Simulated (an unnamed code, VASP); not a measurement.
## ZrRh3 in VASP and in the unnamed code

```
Zr Rh
1.0
     3.85268    0.00000    0.00000
     0.00000    3.85268    0.00000
     0.00000    0.00000    3.85268
Zr Rh
1 3
Direct
  0.00000 0.00000 0.00000
  0.00000 0.50000 0.50000
  0.50000 0.00000 0.50000
  0.50000 0.50000 0.00000
```

Alike in both runs: task single point; functional LDA; k mesh 12 × 12 × 12; occupations fermi-dirac, width 0.15 eV; no spin polarisation.

```csv
,VASP,unnamed code
version,VASP 6.6.1,unnamed code
potentials or method,"VASP PAW LDA potentials, release 64 (Zr_sv, Rh_pv)","scalar-relativistic, plane waves, PAW"
plane-wave cutoff (eV),520,420
valence electrons in the cell,57,63
```

|  | VASP | unnamed code | unnamed code less VASP |
| --- | --- | --- | --- |
| gap on the k mesh at the Fermi level (eV) | none | none | - |
| pressure (GPa) | 6.2 | 5.3 | -0.81 |

LDA's correlation is that of Perdew and Zunger in VASP and of Perdew and Wang (1992) in the unnamed code. A gap of «none» marks a metal or a gap that the smearing closes. VASP's potentials hold 57 valence electrons a cell and the unnamed code's 63, so a difference there can come from the potentials and not from the codes.

Run times:

|  | VASP | unnamed code |
| --- | --- | --- |
| wall time | not given | 5.6 s |
| run on | 1 core | 1 thread |
| processor | Intel Xeon 6975P-C (Granite Rapids) | Intel Xeon Platinum 8488C (Sapphire Rapids) |
| launch command | `mpirun -np 1 vasp_std > vasp.out` | `dft run input.yaml --threads 1 --pin off --max-ram 3072MiB --backend cpu --events-out ev --progress --plain --runs-dir out` |

Each run was timed once on a host shared with other jobs, which can slow it. A time includes anything else that the run computed. The unnamed code was a development build.
